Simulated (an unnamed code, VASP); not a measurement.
# SiC: VASP beside the unnamed code

```
Si C
1.0
     3.25441    0.00000    0.00000
    -1.62721    2.81841    0.00000
     0.00000    0.00000    5.13156
Si C
2 2
Direct
  0.33333 0.66667 0.00344
  0.66667 0.33333 0.50344
  0.33333 0.66667 0.38156
  0.66667 0.33333 0.88156
```

Alike in both runs: functional LDA; k mesh 12 × 12 × 6; occupations gaussian, width 0.05 eV; no spin polarisation.

The unnamed code relaxed the structure, and its values are those at the end. VASP's run is a single point on that final structure, the one shown.

|  | VASP | unnamed code |
| --- | --- | --- |
| version | VASP 6.6.1 | unnamed code |
| potentials or method | VASP PAW LDA potentials, release 64 (Si, C), cutoff 520 eV | scalar-relativistic, plane waves, PAW |
| valence electrons in the cell | 16 | 16 |

VASP gave:

* gap on the k mesh at the Fermi level (eV): 2.13
* least direct gap on the mesh (eV): 3.08
* pressure (GPa): -25.0

Question: Which values does the unnamed code return?

Answer: gap on the k mesh at the Fermi level (eV): 2.14; least direct gap on the mesh (eV): 3.08; pressure (GPa): -25.4.

LDA's correlation is that of Perdew and Zunger in VASP and of Perdew and Wang (1992) in the unnamed code. The unnamed code's warnings: stress scf threshold loose.

Run times:

|  | VASP | unnamed code |
| --- | --- | --- |
| wall time | not given | 39 s |
| run on | 1 core | 1 thread |
| processor | Intel Xeon Platinum 8175M (Skylake/Cascade Lake) | Arm Neoverse N1 |
| launch command | `mpirun -np 1 vasp_std > vasp.out` | `dft run input.yaml --threads 1 --pin off --max-ram 2048MiB --backend cpu --events-out ev --progress --plain --runs-dir out` |

Each time is that of a single run on a shared host, so it is rough. The unnamed code's time covers its whole relaxation, of 4 steps. The unnamed code was a development build.
